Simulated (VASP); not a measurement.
# SnSe2 in VASP: further runs

The runs below take SnSe2 through single point, with PBE+D3(BJ).

All numbers are computed with VASP 6.6.1; they aren't measurements. Logs are shortened: lines on timing, memory, paths and dates and some standing lists are left out, and cuts for length are marked.

### 1 The cell of the first run

The cell holds a slab with vacuum, 3 atoms: a = 3.825 Å, b = 3.825 Å, c = 32.000 Å, α = 90.00°, β = 90.00°, γ = 120.00°.

### 2 Single point, PBE+D3(BJ)

Input file INCAR:

```
SYSTEM = SnSe2
PREC = Accurate
ENCUT = 400
EDIFF = 1E-6
ISMEAR = 0
SIGMA = 0.02
LREAL = .FALSE.
LASPH = .TRUE.
NELM = 120
ALGO = Normal
ISIF = 2
LWAVE = .FALSE.
LCHARG = .FALSE.
LDIPOL = .TRUE.
IDIPOL = 3
DIPOL = 0.5 0.5 0.500
GGA = PE
IVDW = 12
NBANDS = 20
GGA_COMPAT = .FALSE.
NELMDL = -8
```

Input file KPOINTS:

```
Automatic mesh
0
G
  9 9 1
  0 0 0
```

Input file POSCAR:

```
SnSe2
1.0
    3.8247343272      0.0000000000      0.0000000000
   -1.9123671636      3.3123170900      0.0000000000
    0.0000000000      0.0000000000     32.0000000000
Sn Se
1 2
Direct
    0.0000000000      0.0000000000      0.5000000000
    0.3333333333      0.6666666667      0.5500189964
    0.6666666667      0.3333333333      0.4499810036
```

Potentials or basis: VASP PAW PBE potentials, release 64 (Sn_d, Se).

Launch:

```
cat potpaw_PBE.64/Sn_d/POTCAR potpaw_PBE.64/Se/POTCAR > POTCAR
mpirun -np 1 vasp_std > vasp.out
```

OUTCAR:

```text
SYSTEM = SnSe2
   PREC = Accurate
   ENCUT = 400
   EDIFF = 1E-6
   ISMEAR = 0
   LREAL = .FALSE.
   LASPH = .TRUE.
   NELM = 120
   ISIF = 2
   GGA = PE
   IVDW = 12
   NELMDL = -8
 IVDW          = 12

 ion  position               nearest neighbor table
   1  0.000  0.000  0.500-   2 2.73   3 2.73   2 2.73   3 2.73   3 2.73   2 2.73
   2  0.333  0.667  0.550-   1 2.73   1 2.73   1 2.73
   3  0.667  0.333  0.450-   1 2.73   1 2.73   1 2.73

  LATTYP: Found a hexagonal cell.
 ALAT       =     3.8247343272
 C/A-ratio  =     8.3665941899

  Lattice vectors:

 A1 = (   3.8247343272,   0.0000000000,   0.0000000000)
 A2 = (  -1.9123671636,   3.3123170900,   0.0000000000)
 A3 = (   0.0000000000,   0.0000000000,  32.0000000000)

Analysis of symmetry for initial positions (statically):
=====================================================================
 Subroutine PRICEL returns:
 Original cell was already a primitive cell.

 Routine SETGRP: Setting up the symmetry group for a
 hexagonal supercell.

 Subroutine GETGRP returns: Found 12 space group operations
 (whereof 12 operations were pure point group operations)
 out of a pool of 24 trial point group operations.

The static configuration has the point symmetry D_3d.

Analysis of symmetry for dynamics (positions and initial velocities):
=====================================================================
 Subroutine PRICEL returns:
 Original cell was already a primitive cell.

 Routine SETGRP: Setting up the symmetry group for a
 hexagonal supercell.

 Subroutine GETGRP returns: Found 12 space group operations
 (whereof 12 operations were pure point group operations)
 out of a pool of 24 trial point group operations.

The dynamic configuration has the point symmetry D_3d.

 Subroutine INISYM returns: Found 12 space group operations
 (whereof 12 operations are pure point group operations),
 and found     1 'primitive' translations

----------------------------------------------------------------------------------------

                                     Primitive cell

  volume of cell :     405.3995

  direct lattice vectors                    reciprocal lattice vectors
     3.824734327  0.000000000  0.000000000     0.261456068  0.150951731  0.000000000
    -1.912367164  3.312317090  0.000000000     0.000000000  0.301903463  0.000000000
     0.000000000  0.000000000 32.000000000     0.000000000  0.000000000  0.031250000

  length of vectors
     3.824734327  3.824734327 32.000000000     0.301903463  0.301903463  0.031250000

  position of ions in fractional coordinates (direct lattice)
     0.000000000  0.000000000  0.500000000
[... 74 lines left out ...]
   ISYM   =      2    0-nonsym 1-usesym 2-fastsym
   POTIM  = 0.5000    time-step for ionic-motion
   TEBEG  =    0.0;   TEEND  =   0.0 temperature during run
   PSTRESS=    0.0 pullay stress
   NELECT =      26.0000    total number of electrons
   NUPDOWN=      -1.0000    fix difference up-down
   EMIN   =  10.00;   EMAX   =-10.00  energy-range for DOS
   EFERMI =   0.00;   METHOD = LEGACY
   ISMEAR =     0;   SIGMA  =   0.02  broadening in eV -4-tet -1-fermi 0-gaus
   EFERMI_NEDOS =   21; number of points for ismear=-14 and -15
   IALGO  =     38    algorithm
   IMIX   =      4    mixing-type and parameters
     AMIX     =   0.40;   BMIX     =  1.00
     AMIX_MAG =   1.60;   BMIX_MAG =  1.00
  volume/ion in A,a.u.               =     135.13       911.92
  Fermi-wavevector in a.u.,A,eV,Ry     =   0.655297  1.238332  5.842536  0.429414
  Thomas-Fermi vector in A             =   1.726128
   LORBIT       =      0    0 simple, 1 ext, 2 COOP (PROOUT), +10 PAW based schemes
   GGA     = PE    functional components
   LHFCALC =     F    Hartree Fock is set to
   AEXX    =    0.0000 exact exchange contribution
   IVDW    =    12    specifies the selected vdW correction
   LEPSILON=     F    determine dielectric tensor
   LRPA    =     F    only Hartree local field effects (RPA)
 non-spin polarized calculation
 Gauss-broadening in eV      SIGMA  =   0.02
  energy-cutoff  :      400.00
  volume of cell :      405.40
 maximum number of plane-waves:      7401
 NGX is ok and might be reduce to    28
   NGX = 13   NGY = 13   NGZ =105

 number of electron      26.0000016 magnetization

 dipolmoment           0.000000      0.000000     -0.000000 electrons x Angstroem

 Free energy of the ion-electron system (eV)
  ---------------------------------------------------
  ext. energy  EPLUGINS =         0.00000000
  ---------------------------------------------------
  free energy    TOTEN  =       -11.85400068 eV

  energy without entropy =      -11.85400068  energy(sigma->0) =      -11.85400068

 E-fermi :  -3.9027     XC(G=0):  -2.1677

 val. band max:       -4.0458494148   @ k =   0.1111  -0.0000   0.0000
 cond. band min:      -3.2248729697   @ k =   0.4444   0.0000   0.0000
 fundamental gap:      0.8209764450
 Fermi energy:        -3.9027090657

 k-point     1 :       0.0000    0.0000    0.0000
  band No.  band energies     occupation
      1     -25.2151      2.00000
      2     -25.2151      2.00000
      3     -25.1758      2.00000
      4     -25.1664      2.00000
      5     -25.1664      2.00000
      6     -17.5574      2.00000
[... 265 lines left out ...]
     19       4.6687      0.00000
     20       4.6697      0.00000

------------------------ aborting loop because EDIFF is reached ----------------------------------------

 vacuum level on the upper side and lower side of the slab       (xc-potential included)        -0.008        -0.008

 Edisp (eV)   -0.75717

 E8    (eV) :    -0.3535

  FORCE on cell =-STRESS in cart. coord.  units (eV):
  Direction    XX          YY          ZZ          XY          YZ          ZX
  --------------------------------------------------------------------------------------
  -------------------------------------------------------------------------------------
  Total       0.00191     0.00191     0.00958     0.00000    -0.00000    -0.00000
  in kB       0.00754     0.00754     0.03786     0.00000    -0.00000    -0.00000
  external pressure =        0.02 kB  Pullay stress =        0.00 kB

 VOLUME and BASIS-vectors are now :
 -----------------------------------------------------------------------------
  energy-cutoff  :      400.00
  volume of cell :      405.40
      direct lattice vectors                 reciprocal lattice vectors
     3.824734327  0.000000000  0.000000000     0.261456068  0.150951731  0.000000000
    -1.912367164  3.312317090  0.000000000     0.000000000  0.301903463  0.000000000
     0.000000000  0.000000000 32.000000000     0.000000000  0.000000000  0.031250000

 POSITION                                       TOTAL-FORCE (eV/Angst)
 -----------------------------------------------------------------------------------
      0.00000      0.00000     16.00000        -0.000000      0.000000      0.000000
     -0.00000      2.20821     17.60061         0.000000     -0.000000      0.011879
      1.91237      1.10411     14.39939        -0.000000      0.000000     -0.011879
 -----------------------------------------------------------------------------------
    total drift:                               -0.000000      0.000000     -0.000000

  FREE ENERGIE OF THE ION-ELECTRON SYSTEM (eV)
  ---------------------------------------------------
  free  energy   TOTEN  =       -12.6111754939 eV

  energy  without entropy=      -12.6111754939  energy(sigma->0) =      -12.61117549

 vacuum level on the upper side and lower side of the slab         1.907         1.907
```

stdout:

```text
POSCAR found type information on POSCAR SnSe
 POSCAR found :  2 types and       3 ions
 scaLAPACK will be used
 LDA part: xc-table for (Slater+PW92), standard interpolation
 POSCAR, INCAR and KPOINTS ok, starting setup
 FFT: planning ... GRIDC
 FFT: planning ... GRID_SOFT
 FFT: planning ... GRID
 WAVECAR not read
 entering main loop
```

It took 2 min on 1 thread of Intel Xeon (Emerald Rapids), shared host; peak memory 0.4 GiB.

What came out:

* Free energy: -12.6112 eV
* Largest force: 0.012 eV/Å
* Band gap on the k mesh: 0.82 eV (least direct gap 1.16 eV)
* Dispersion energy per atom: -0.252 eV

Forces on the atoms (eV/Å):
```
Sn   0.000  0.000  0.000
Se   0.000  0.000  0.012
Se   0.000  0.000 -0.012
```

Caveat: spin-orbit coupling is left out, which moves the levels of the heavy elements.

### 3 Single point, PBE+D3(BJ)

Input file INCAR:

```
SYSTEM = SnSe2
PREC = Accurate ; ENCUT = 400
EDIFF = 1E-6 ; ISMEAR = 0
SIGMA = 0.02 ; LREAL = .FALSE.
LASPH = .TRUE. ; NELM = 120
ALGO = Normal ; ISIF = 2
LWAVE = .FALSE. ; LCHARG = .FALSE.
LDIPOL = .TRUE. ; IDIPOL = 3
DIPOL = 0.5 0.5 0.500 ; GGA = PE
IVDW = 12 ; NBANDS = 20
GGA_COMPAT = .FALSE. ; NELMDL = -8
```

KPOINTS is that of step 2.

Input file POSCAR:

```
SnSe2
1.0
    3.8277065906      0.0000000000      0.0000000000
   -1.9138532953      3.3148911457      0.0000000000
    0.0000000000      0.0000000000     32.0000000000
Sn Se
1 2
Direct
    0.0000000000      0.0000000000      0.5000000000
    0.3333333333      0.6666666667      0.5499694520
    0.6666666667      0.3333333333      0.4500305480
```

Potentials or basis: VASP PAW PBE potentials, release 64 (Sn_d, Se).

Launch:

```
cat potpaw_PBE.64/Sn_d/POTCAR potpaw_PBE.64/Se/POTCAR > POTCAR
mpirun -np 1 vasp_std > vasp.out
```

Run time: 3.4 min. Hardware: 1 thread of Intel Xeon 8481C, shared host; peak memory 0.4 GiB.

It converged, with:

```
Free energy                : -12.6111 eV
Largest force              : 0.018 eV/Å
Band gap on the k mesh     : 0.83 eV (least direct gap 1.16 eV)
Dispersion energy per atom : -0.252 eV
```

Forces in eV/Å, atoms in the order of the input:
```
Sn   0.000  0.000  0.000
Se   0.000  0.000  0.018
Se   0.000  0.000 -0.018
```

Levels at points of the mesh, in eV from the valence-band top:
```tsv
k point	band 10	band 11	band 12	band 13	band 14	band 15	band 16	band 17
(0.00, 0.00, 0.00)	-0.46	-0.46	-0.08	-0.08	1.58	3.11	4.62	4.62
```

Caveat: spin-orbit coupling is left out, which moves the levels of the heavy elements.

### 4 Single point, PBE+D3(BJ)

This run uses another cell than the first one.

Input file INCAR:

```
PREC = Accurate
ENCUT = 400
EDIFF = 1E-6
ISMEAR = 0
SIGMA = 0.05
LREAL = False
LASPH = True
NELM = 120
ALGO = Normal
ISIF = 2
LWAVE = False
LCHARG = False
LDIPOL = True
IDIPOL = 3
DIPOL = 0.5 0.5 0.255
GGA = PE
IVDW = 12
NBANDS = 20
GGA_COMPAT = False
NELMDL = -8
```

Input file KPOINTS:

```
regular mesh
0
Gamma
  9 9 1
```

Input file POSCAR:

```
SnSe2
1.0
    3.8247343643      0.0000000000      0.0000000000
   -1.9123671822      3.3123171222      0.0000000000
    0.0000000000      0.0000000000     23.9024316069
Sn Se
1 2
Direct
    0.0000000000      0.0000000000      0.2552295935
    0.3333333333      0.6666666667      0.3221938224
    0.6666666667      0.3333333333      0.1882653645
```

Launch:

```
cat potpaw_PBE.64/Sn_d/POTCAR potpaw_PBE.64/Se/POTCAR > POTCAR
mpirun -np 1 vasp_std > vasp.out
```

Run time: 3 min. Hardware: 1 thread of Intel Xeon 8481C, shared host; peak memory 0.35 GiB.

Results (log left out):

```yaml
Free_energy: -12.6115 eV
Largest_force: 0.012 eV/Å
Band_gap_on_the_k_mesh: 0.82 eV (least direct gap 1.16 eV)
Dispersion_energy_per_atom: -0.253 eV
```

Forces in eV/Å, atoms in the order of the input:
```
Sn   0.000  0.000  0.000
Se   0.000  0.000  0.012
Se   0.000  0.000 -0.012
```

Levels at points of the mesh, in eV from the valence-band top:
```
           k point  band 11  band 12  band 13  band 14  band 15  band 16
(0.00, 0.00, 0.00)    -0.46    -0.07    -0.07     1.59     3.11     4.62
```

Caveat: spin-orbit coupling is left out, which moves the levels of the heavy elements.

### 5 Overview

| cell | smearing | gap on the mesh (eV) | largest force (eV/Å) |
| --- | --- | --- | --- |
| a = 3.825, b = 3.825, c = 32.000 Å, angles 90.0, 90.0, 120.0°, 3 atoms, atomic positions A | gaussian 0.02 eV | 0.82 | 0.01 |
| a = 3.828, b = 3.828, c = 32.000 Å, angles 90.0, 90.0, 120.0°, 3 atoms, atomic positions B | gaussian 0.02 eV | 0.83 | 0.02 |
| a = 3.825, b = 3.825, c = 23.902 Å, angles 90.0, 90.0, 120.0°, 3 atoms, atomic positions A | gaussian 0.05 eV | 0.82 | 0.01 |

Alike in all rows: task single point; level PBE+D3(BJ); potentials or basis VASP PAW PBE potentials, release 64 (Sn_d, Se); no spin polarisation; k mesh 9 × 9 × 1; cutoff (eV) 400.

Caveats: spin-orbit coupling is left out, which moves the levels of the heavy elements.

Total energies depend on the potentials used, so only differences within one code and one set of settings carry meaning.
